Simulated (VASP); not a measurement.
## BiMo2: single point with PBE

BiMo2:

```
Bi Mo
1.0
     3.24914    0.00000    0.00000
    -1.62457    2.81384    0.00000
     0.00000    0.00000   13.70204
Bi Mo
2 4
Direct
  0.33333 0.66667 0.25000
  0.66667 0.33333 0.75000
  0.33333 0.66667 0.55992
  0.66667 0.33333 0.05992
  0.33333 0.66667 0.94008
  0.66667 0.33333 0.44008
```

```yaml
Program: VASP 6.6.1
Task: single point
Functional: PBE
Potentials_or_basis: VASP PAW PBE potentials, release 64 (Bi_d, Mo_sv)
Cutoff: 520 eV
k_mesh: 12 × 12 × 4
Occupations: gaussian, width 0.1 eV
Spin: no spin polarisation
```

* Pressure: 0.3 GPa
* Largest force: 0.056 eV/Å
* Band gap on the k mesh: zero (bands 43 and 44 overlap by 2.27 eV)

Forces in eV/Å, atoms in the order of the input:
```
Bi   0.000  0.000  0.000
Bi   0.000  0.000  0.000
Mo   0.000  0.000  0.056
Mo   0.000  0.000  0.056
Mo   0.000  0.000 -0.056
Mo   0.000  0.000 -0.056
```

Stress tensor (GPa, compression positive):
```
0.21 0.00 0.00
0.00 0.21 0.00
0.00 0.00 0.36
```

Levels at points of the mesh, in eV from the Fermi level:
```
           k point  band 39  band 40  band 41  band 42  band 43  band 44  band 45  band 46  band 47  band 48
(0.00, 0.00, 0.00)    -1.94    -1.94    -1.90    -1.90     1.63     1.63     1.83     1.83     1.83     2.30
(0.50, 0.00, 0.00)    -1.74    -1.10     0.13     0.24     0.70     0.76     0.92     1.42     1.46     1.51
(0.00, 0.00, 0.50)    -1.92    -1.92    -1.92    -1.92     1.73     1.73     1.73     1.73     1.94     1.94
(0.50, 0.00, 0.50)    -1.56    -1.56     0.14     0.14     1.03     1.03     1.32     1.32     1.51     1.51
```

Wall time 9.3 min on 1 thread of Oxide Virtual Turin-like Processor, with other jobs on the host, peak memory 0.4 GiB.

Caveat: spin-orbit coupling is left out, which moves the levels of the heavy elements.
